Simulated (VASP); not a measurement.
Wanted: the native input for a VASP 6.6.1 run.

* Task: single point
* Functional: LDA
* Potentials or basis: VASP PAW LDA potentials, release 64 (Na_pv)
* Cutoff: 520 eV
* k mesh: 12 × 12 × 10
* Occupations: gaussian, width 0.15 eV
* Spin: no spin polarisation
* Dipole correction: no
* Further INCAR settings: ALGO = Fast; EDIFF = 1e-07; NBANDS = 14

The structure of Na lies in POSCAR:

```
Na
1.0
    0.0000000000     -3.6205084948      0.0000000000
   -3.6205084948      0.0000000000      0.0000000000
    0.0000000000      0.0000000000     -5.0841636952
Na
2
Direct
    0.5000000000      0.5000000000      0.5199246142
    0.0000000000      0.0000000000     -0.0199246142
```

This cell differs from its parent crystal: atoms displaced along a vibrational mode.

These files were run (other wordings do the same):

INCAR

```
PREC = Accurate ; ENCUT = 520
EDIFF = 1E-7 ; ISMEAR = 0
SIGMA = 0.15 ; LREAL = F
LASPH = T ; NELM = 60
ALGO = Fast ; ISIF = 2
LWAVE = F ; LCHARG = F
NBANDS = 14
```

KPOINTS

```
regular mesh
0
Gamma
  12 12 10
```

Potentials or basis: VASP PAW LDA potentials, release 64 (Na_pv).

Launch:

```sh
$ cat potpaw_LDA.64/Na_pv/POTCAR > POTCAR
$ mpirun -np 1 vasp_std > vasp.out
```

It gave:

```json
{"Pressure": "0.1 GPa", "Largest force": "0.167 eV/Å", "Band gap on the k mesh": "zero (bands 7 and 8 overlap by 4.90 eV)"}
```

Caveat: the cell differs from its parent crystal (atoms displaced along a vibrational mode).

It took 59 s on 1 thread of Intel(R) Xeon(R) 6975P-C (Granite Rapids) (shared host), peak memory 0.23 GiB.
